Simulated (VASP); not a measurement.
# BN (P6_3mc) in VASP: further runs

The runs below take BN through single point, with LDA.

Program: VASP 6.6.1. These are calculated values, not measurements. Logs are shortened: lines on timing, memory, paths and dates and some standing lists are left out, and cuts for length are marked.

## 1. The cell of the first run

The structure is hexagonal, space group P6_3mc (No. 186). The conventional cell has a = 2.718 Å, b = 2.718 Å, c = 3.598 Å, α = 90.00°, β = 90.00°, γ = 120.00°. B (site symmetry 3m) has 1 N at 1.22 Å within 1.6 Å. Within 1.6 Å of N (site symmetry 3m) lie 1 B at 1.22 Å.

## 2. Single point, LDA

INCAR reads:

```
SYSTEM = BN
PREC = Accurate ; ENCUT = 600
EDIFF = 1E-6 ; ISMEAR = 0
SIGMA = 0.05 ; LREAL = .False.
LASPH = .True. ; NELM = 120
ALGO = Normal ; ISIF = 2
LWAVE = .False. ; LCHARG = .False.
GGA = CA ; NBANDS = 16
GGA_COMPAT = .False.
```

KPOINTS reads:

```
regular mesh
0
Gamma
  12 12 6
  0 0 0
```

POSCAR reads:

```
BN
1.0
    2.7181838759      0.0000000000      0.0000000000
   -1.3590919380      2.3540162887      0.0000000000
    0.0000000000      0.0000000000      3.5980599965
B N
2 2
Direct
    0.6666666667      0.3333333333      0.9637824377
    0.3333333333      0.6666666667      0.4637824377
    0.6666666667      0.3333333333      0.6252912690
    0.3333333333      0.6666666667      0.1252912690
```

Potentials or basis: VASP PAW LDA potentials, release 64 (B, N).

Launch:

```console
> cat potpaw_LDA.64/B/POTCAR potpaw_LDA.64/N/POTCAR > POTCAR
> mpirun -np 1 vasp_std > vasp.out
```

OUTCAR:

```text
SYSTEM = BN
   PREC = Accurate
   ENCUT = 600
   EDIFF = 1E-6
   ISMEAR = 0
   LREAL = .False.
   LASPH = .True.
   NELM = 120
   ISIF = 2
   GGA = CA

 ion  position               nearest neighbor table
   1  0.667  0.333  0.964-   3 1.22   4 1.67   4 1.67   4 1.67
   2  0.333  0.667  0.464-   4 1.22   3 1.67   3 1.67   3 1.67
   3  0.667  0.333  0.625-   1 1.22   2 1.67   2 1.67   2 1.67
   4  0.333  0.667  0.125-   2 1.22   1 1.67   1 1.67   1 1.67

  LATTYP: Found a hexagonal cell.
 ALAT       =     2.7181838759
 C/A-ratio  =     1.3237000000

  Lattice vectors:

 A1 = (   2.7181838759,   0.0000000000,   0.0000000000)
 A2 = (  -1.3590919380,   2.3540162887,   0.0000000000)
 A3 = (   0.0000000000,   0.0000000000,   3.5980599965)

Analysis of symmetry for initial positions (statically):
=====================================================================
 Subroutine PRICEL returns:
 Original cell was already a primitive cell.

 Routine SETGRP: Setting up the symmetry group for a
 hexagonal supercell.

 Subroutine GETGRP returns: Found 12 space group operations
 (whereof  6 operations were pure point group operations)
 out of a pool of 24 trial point group operations.

The static configuration has the point symmetry C_3v.
 The point group associated with its full space group is C_6v.

Analysis of symmetry for dynamics (positions and initial velocities):
=====================================================================
 Subroutine PRICEL returns:
 Original cell was already a primitive cell.

 Routine SETGRP: Setting up the symmetry group for a
 hexagonal supercell.

 Subroutine GETGRP returns: Found 12 space group operations
 (whereof  6 operations were pure point group operations)
 out of a pool of 24 trial point group operations.

The dynamic configuration has the point symmetry C_3v.
 The point group associated with its full space group is C_6v.

 Subroutine INISYM returns: Found 12 space group operations
 (whereof  6 operations are pure point group operations),
 and found     1 'primitive' translations

----------------------------------------------------------------------------------------

                                     Primitive cell

  volume of cell :      23.0227

  direct lattice vectors                    reciprocal lattice vectors
     2.718183876  0.000000000  0.000000000     0.367892698  0.212402948  0.000000000
    -1.359091938  2.354016289  0.000000000     0.000000000  0.424805897  0.000000000
     0.000000000  0.000000000  3.598059996     0.000000000  0.000000000  0.277927550

  length of vectors
     2.718183876  2.718183876  3.598059996     0.424805897  0.424805897  0.277927550

  position of ions in fractional coordinates (direct lattice)
     0.666666667  0.333333333  0.963782438
     0.333333333  0.666666667  0.463782438
     0.666666667  0.333333333  0.625291269
     0.333333333  0.666666667  0.125291269

  ion indices of the primitive-cell ions
   primitive index   ion index
                 1           1
                 2           2
                 3           3
                 4           4

----------------------------------------------------------------------------------------

 KPOINTS: regular mesh

Automatic generation of k-mesh.
 Grid dimensions read from file:
 generate k-points for:   12   12    6

 Generating k-lattice:

  Cartesian coordinates                     Fractional coordinates (reciprocal lattice)
     0.030657725  0.017700246  0.000000000     0.083333333  0.000000000  0.000000000
     0.000000000  0.035400491  0.000000000     0.000000000  0.083333333  0.000000000
     0.000000000  0.000000000  0.046321258     0.000000000  0.000000000  0.166666667

  Length of vectors
     0.035400491  0.035400491  0.046321258

  Shift w.r.t. Gamma in fractional coordinates (k-lattice)
     0.000000000  0.000000000  0.000000000

 Subroutine IBZKPT returns following result:
 ===========================================

 Found     76 irreducible k-points:

 Following reciprocal coordinates:
            Coordinates               Weight
  0.000000  0.000000  0.000000      1.000000
  0.083333  0.000000  0.000000      6.000000
  0.166667 -0.000000  0.000000      6.000000
  0.250000 -0.000000  0.000000      6.000000
  0.333333 -0.000000  0.000000      6.000000
  0.416667  0.000000  0.000000      6.000000
[... 16 lines left out ...]
  0.250000 -0.000000  0.166667     12.000000
  0.333333 -0.000000  0.166667     12.000000
 [... further k-points ...]
   k-points           NKPTS =     76   k-points in BZ     NKDIM =     76   number of bands    NBANDS=     16
   number of dos      NEDOS =    301   number of ions     NIONS =      4
   total plane-waves  NPLWV =  17280
   dimension x,y,z NGX =    24 NGY =   24 NGZ =   30
   dimension x,y,z NGXF=    48 NGYF=   48 NGZF=   60
   ions per type =               2   2
   NGX,Y,Z   is equivalent  to a cutoff of  14.68, 14.68, 13.86 a.u.
   NGXF,Y,Z  is equivalent  to a cutoff of  29.36, 29.36, 27.72 a.u.
 SYSTEM =  BN
   PREC   = accura    normal or accurate (medium, high low for compatibility)
   ISTART =      0    job   : 0-new  1-cont  2-samecut
   ICHARG =      2    charge: 1-file 2-atom 10-const
   ISPIN  =      1    spin polarized calculation?
   LNONCOLLINEAR =      F non collinear calculations
   LSORBIT =      F    spin-orbit coupling
   LASPH  =      T    aspherical Exc in radial PAW
   ENCUT  =  600.0 eV  44.10 Ry    6.64 a.u.   5.43  5.43  7.19*2*pi/ulx,y,z
   NELM   =    120;   NELMIN=  2; NELMDL= -5     # of ELM steps
   EDIFF  = 0.1E-05   stopping-criterion for ELM
   LREAL  =      F    real-space projection
   EDIFFG = 0.1E-04   stopping-criterion for IOM
   NSW    =      0    number of steps for IOM
   IBRION =     -1    ionic relax: 0-MD 1-quasi-New 2-CG
   NFREE  =      0    steps in history (QN), initial steepest desc. (CG)
   ISIF   =      2    stress and relaxation
   ISYM   =      2    0-nonsym 1-usesym 2-fastsym
   POTIM  = 0.5000    time-step for ionic-motion
   TEBEG  =    0.0;   TEEND  =   0.0 temperature during run
   PSTRESS=    0.0 pullay stress
   NELECT =      16.0000    total number of electrons
   NUPDOWN=      -1.0000    fix difference up-down
   EMIN   =  10.00;   EMAX   =-10.00  energy-range for DOS
   EFERMI =   0.00;   METHOD = LEGACY
   ISMEAR =     0;   SIGMA  =   0.05  broadening in eV -4-tet -1-fermi 0-gaus
   EFERMI_NEDOS =   21; number of points for ismear=-14 and -15
   IALGO  =     38    algorithm
   IMIX   =      4    mixing-type and parameters
     AMIX     =   0.40;   BMIX     =  1.00
     AMIX_MAG =   1.60;   BMIX_MAG =  1.00
  volume/ion in A,a.u.               =       5.76        38.84
  Fermi-wavevector in a.u.,A,eV,Ry     =   1.450093  2.740279 28.609928  2.102770
  Thomas-Fermi vector in A             =   2.567745
   LORBIT       =      0    0 simple, 1 ext, 2 COOP (PROOUT), +10 PAW based schemes
   GGA     = CA    functional components
   LHFCALC =     F    Hartree Fock is set to
   AEXX    =    0.0000 exact exchange contribution
   IVDW    =     0    specifies the selected vdW correction
   LEPSILON=     F    determine dielectric tensor
   LRPA    =     F    only Hartree local field effects (RPA)
 non-spin polarized calculation
 Gauss-broadening in eV      SIGMA  =   0.05
  energy-cutoff  :      600.00
  volume of cell :       23.02
 maximum number of plane-waves:       830
 NGX is ok and might be reduce to    24

 number of electron      16.0000002 magnetization

 Free energy of the ion-electron system (eV)
  ---------------------------------------------------
  ext. energy  EPLUGINS =         0.00000000
  ---------------------------------------------------
  free energy    TOTEN  =       -34.02025245 eV

  energy without entropy =      -34.02025245  energy(sigma->0) =      -34.02025245

 E-fermi :   8.2885     XC(G=0): -13.1214

 val. band max:        8.0318808718   @ k =   0.1667  -0.0000   0.0000
 cond. band min:      11.9345905653   @ k =   0.3333   0.3333   0.0000
 fundamental gap:      3.9027096935
 Fermi energy:         8.2884612799

 k-point     1 :       0.0000    0.0000    0.0000
  band No.  band energies     occupation
      1     -12.9841      2.00000
      2      -7.5799      2.00000
      3      -2.0901      2.00000
      4       3.5632      2.00000
      5       3.5632      2.00000
      6       5.3845      2.00000
[... 8 lines left out ...]
     15      24.1257      0.00000
     16      25.3251      0.00000

 k-point     2 :       0.0833    0.0000    0.0000
  band No.  band energies     occupation
      1     -12.8564      2.00000
      2      -7.5162      2.00000
      3      -1.9868      2.00000
      4       3.0250      2.00000
      5       3.3246      2.00000
      6       5.0479      2.00000
[... 8 lines left out ...]
     15      23.4721      0.00000
     16      24.8686      0.00000

 k-point     3 :       0.1667   -0.0000    0.0000
  band No.  band energies     occupation
      1     -12.4779      2.00000
      2      -7.3525      2.00000
      3      -1.6954      2.00000
      4       1.7564      2.00000
      5       2.7644      2.00000
      6       4.2599      2.00000
[... 8 lines left out ...]
     15      22.8123      0.00000
     16      24.3774      0.00000

 k-point     4 :       0.2500   -0.0000    0.0000
  band No.  band energies     occupation
      1     -11.8649      2.00000
      2      -7.1857      2.00000
      3      -1.3428      2.00000
      4       0.4645      2.00000
      5       2.1374      2.00000
      6       3.2683      2.00000
[... 8 lines left out ...]
     15      23.1538      0.00000
     16      24.6356      0.00000
[... 324 lines left out ...]
 k-point    22 :       0.1667   -0.0000    0.1667
  band No.  band energies     occupation
      1     -12.2681      2.00000
      2      -8.0355      2.00000
      3      -0.9637      2.00000
      4       2.1118      2.00000
      5       3.0021      2.00000
      6       3.8885      2.00000
[... 8 lines left out ...]
     15      22.9091      0.00000
     16      24.8839      0.00000

 k-point    23 :       0.2500   -0.0000    0.1667
  band No.  band energies     occupation
      1     -11.6623      2.00000
      2      -7.7455      2.00000
      3      -1.1209      2.00000
      4       1.1502      2.00000
      5       2.3855      2.00000
      6       2.8001      2.00000
[... 8 lines left out ...]
     15      22.7832      0.00000
     16      25.2635      0.00000

 k-point    24 :       0.3333   -0.0000    0.1667
  band No.  band energies     occupation
      1     -10.8671      2.00000
      2      -7.5667      2.00000
      3      -1.8150      2.00000
      4       0.9258      2.00000
      5       1.8404      2.00000
      6       1.8649      2.00000
[... 8 lines left out ...]
     15      23.7902      0.00000
     16      25.9116      0.00000

 [... further k-points ...]

------------------------ aborting loop because EDIFF is reached ----------------------------------------

  FORCE on cell =-STRESS in cart. coord.  units (eV):
  Direction    XX          YY          ZZ          XY          YZ          ZX
  --------------------------------------------------------------------------------------
  -------------------------------------------------------------------------------------
  Total       -7.4398459     -7.4398459     45.5035867      0.0000000      0.0000000      0.0000000
  in kB     -517.7472785   -517.7472785   3166.6459993      0.0000000      0.0000000      0.0000000
  external PRESSURE =     710.3838141 kB  Pullay stress =       0.0000000 kB

 VOLUME and BASIS-vectors are now :
 -----------------------------------------------------------------------------
  energy-cutoff  :      600.00
  volume of cell :       23.02
      direct lattice vectors                 reciprocal lattice vectors
     2.718183876  0.000000000  0.000000000     0.367892698  0.212402948  0.000000000
    -1.359091938  2.354016289  0.000000000     0.000000000  0.424805897  0.000000000
     0.000000000  0.000000000  3.598059996     0.000000000  0.000000000  0.277927550

 POSITION                                       TOTAL-FORCE (eV/Angst)
 -----------------------------------------------------------------------------------
      1.35909      0.78467      3.46775        -0.000000     -0.000000     13.206956
     -0.00000      1.56934      1.66872        -0.000000     -0.000000     13.206956
      1.35909      0.78467      2.24984        -0.000000      0.000000    -13.206956
     -0.00000      1.56934      0.45081         0.000000      0.000000    -13.206956
 -----------------------------------------------------------------------------------
    total drift:                                0.000000     -0.000000      0.000522

  FREE ENERGIE OF THE ION-ELECTRON SYSTEM (eV)
  ---------------------------------------------------
  free  energy   TOTEN  =       -34.0202524488 eV

  energy  without entropy=      -34.0202524488  energy(sigma->0) =      -34.02025245
```

Wall time 14 s (1 thread of Intel Xeon 8481C, shared host); peak memory 0.15 GiB.

Results:

- Free energy: -34.0203 eV
- Pressure: 71.0 GPa
- Largest force: 13.207 eV/Å
- Band gap on the k mesh: 3.90 eV (least direct gap 4.84 eV)

Forces on the atoms (eV/Å):
```
B     0.000   0.000  13.207
B     0.000   0.000  13.207
N     0.000   0.000 -13.207
N     0.000   0.000 -13.207
```

Levels at points of the mesh, in eV from the valence-band top:
```
           k point  band 6  band 7  band 8  band 9  band 10  band 11
(0.00, 0.00, 0.00)   -2.65   -0.09   -0.09    5.74     6.29     6.29
(0.50, 0.00, 0.00)   -6.66   -4.89   -0.54    4.30     7.07     7.36
(0.00, 0.00, 0.50)   -2.64   -2.64   -2.64    6.90     6.90     8.55
(0.50, 0.00, 0.50)   -4.62   -3.32   -3.32    5.64     5.64    12.62
```

Caveat: the stress differs along the axes, from -52 to 317 GPa; forces of over 1 eV/Å act on the atoms, so gaps and moduli don't describe the material at rest. A k mesh can miss the band edges.

(Part 1 of 2 ends here.)
